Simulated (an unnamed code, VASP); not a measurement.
Two plane-wave programs on CaF2

POSCAR

```
CaF2
1.0
    0.0000000000      2.8405000000      2.6220000000
    2.8405000000      0.0000000000      2.6220000000
    2.8405000000      2.8405000000      0.0000000000
Ca F
1 2
Direct
    0.0000000000      0.0000000000      0.0000000000
    0.2500000000      0.2500000000      0.2500000000
    0.7500000000      0.7500000000      0.7500000000
```

INCAR.step1

```
ALGO = Normal
EDIFF = 1E-4
ENCUT = 520
GGA = PE
ISMEAR = 0
LASPH = T
LCHARG = F
LREAL = F
LWAVE = T
NBANDS = 19
NELM = 80
PREC = Accurate
SIGMA = 0.05
```

Contents of INCAR.step2:

```
ALGO = Normal
EDIFF = 1E-6
ENCUT = 520
ISIF = 2
ISMEAR = 0
ISTART = 1
LASPH = T
LCHARG = F
LMIXTAU = T
LREAL = F
LWAVE = F
METAGGA = R2SCAN
NBANDS = 19
NELM = 80
PREC = Accurate
SIGMA = 0.05
```

KPOINTS

```
k-points
0
Gamma
  8 8 8
```

Input for the unnamed code:

```yaml
crystal:
  lattice:
    - [0.0, 2.8405, 2.622]
    - [2.8405, 0.0, 2.622]
    - [2.8405, 2.8405, 0.0]
  atoms:
    - { symbol: Ca, position: [0.0, 0.0, 0.0] }
    - { symbol: F, position: [0.25, 0.25, 0.25] }
    - { symbol: F, position: [0.75, 0.75, 0.75] }
basis:
  ecutwfc: 500
kpoints:
  mp_grid: { grid: [8, 8, 8] }
hamiltonian:
  xc: r2scan
scf:
  occupations: { method: gaussian, width: 0.05 }
output:
  forces: true
  stress: true
  eigenvalues: true
  write_density: true
  write_potential: true
  elf: true
  volumetric_format: npy
```

Change from the starting cell: strain +0.040 along x and y, -0.040 along z, atoms carried along.

Alike in both runs: task single point; functional r2SCAN; k mesh 8 × 8 × 8; occupations gaussian, width 0.05 eV; no spin polarisation.

```csv
,VASP,unnamed code
version,VASP 6.6.1,unnamed code
potentials or method,"VASP PAW PBE potentials, release 64 (Ca_sv, F), cutoff 520 eV","scalar-relativistic, plane waves, PAW"
valence electrons in the cell,24,24
```

The unnamed code gave:

| Item | Value |
| --- | --- |
| gap on the k mesh at the Fermi level (eV) | 7.29 |
| least direct gap on the mesh (eV) | 7.48 |
| pressure (GPa) | -4.0 |
| traceless stress, the component that is largest in VASP (GPa) | 6.23 |

**Question.** Estimate VASP's values.

**Answer.** gap on the k mesh at the Fermi level (eV): 7.28; least direct gap on the mesh (eV): 7.47; pressure (GPa): -3.6; traceless stress, the component that is largest in VASP (GPa): 6.18.

VASP's potentials were made for PBE, not for r2SCAN. The functional is the same, so the differences come from potentials, cutoffs and numerics.

How long it took:

|  | unnamed code | VASP |
| --- | --- | --- |
| wall time | 5.5 s | not given |
| run on | 1 thread | 1 core |
| processor | Arm Neoverse V2 | Intel Xeon 6975P-C (Granite Rapids) |
| launch command | `dft run input.yaml --threads 1 --pin off --max-ram 2560MiB --backend cpu --events-out ev --progress --plain --runs-dir out` | `mpirun -np 1 vasp_std > vasp.out` |

Each run was timed once on a host shared with other jobs, which can slow it. A run may also have computed things that aren't shown. The unnamed code was a development build. These times show the scale of the cost.
